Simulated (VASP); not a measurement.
Write the native input for VASP 6.6.1 that does the following.

- Task: single point
- Functional: PBE
- Potentials or basis: VASP PAW PBE potentials, release 64 (Ga_d, P)
- Cutoff: 520 eV
- k mesh: 8 × 6 × 1
- Occupations: fermi-dirac, width 0.02 eV
- Spin: no spin polarisation
- Dipole correction: yes
- Further INCAR settings: ALGO = Normal; EDIFF = 1e-07; NBANDS = 36

The structure of GaP lies in POSCAR:

```
GaP
1.0
    3.8933171696      0.0000000000      0.0000000000
    0.0000000000      5.5059819439      0.0000000000
    0.0000000000      0.0000000000     19.8933000000
Ga P
3 3
Direct
    0.2500000000      0.1250000000      0.4021450144
    0.7500000000      0.6250000000      0.5000000000
    0.2500000000      0.1250000000      0.5978549856
    0.7500000000      0.8750000000      0.4021450144
    0.2500000000      0.3750000000      0.5000000000
    0.7500000000      0.8750000000      0.5978549856
```

One way to write it, as run:

INCAR

```
SYSTEM = GaP
PREC = Accurate
ENCUT = 520
EDIFF = 1E-7
ISMEAR = -1
SIGMA = 0.02
LREAL = .False.
LASPH = .True.
NELM = 60
ALGO = Normal
ISIF = 2
LWAVE = .False.
LCHARG = .False.
LDIPOL = .True.
IDIPOL = 3
DIPOL = 0.5 0.5 0.500
GGA = PE
NBANDS = 36
```

KPOINTS

```
Automatic mesh
0
Gamma
  8 6 1
  0 0 0
```

Potentials or basis: VASP PAW PBE potentials, release 64 (Ga_d, P).

Command:

```bash
$ cat potpaw_PBE.64/Ga_d/POTCAR potpaw_PBE.64/P/POTCAR > POTCAR
$ mpirun -np 1 vasp_std > vasp.out
```

It gave:

```json
{"Largest force": "1.653 eV/Å", "Band gap on the k mesh": "0.03 eV (least direct gap 0.07 eV)"}
```

Caveat: semilocal functionals underestimate gaps, and a narrow one can read as zero.

Run time: 14 min on 1 thread of Intel(R) Xeon(R) 6975P-C (Granite Rapids), on a shared host, peak memory 0.6 GiB.
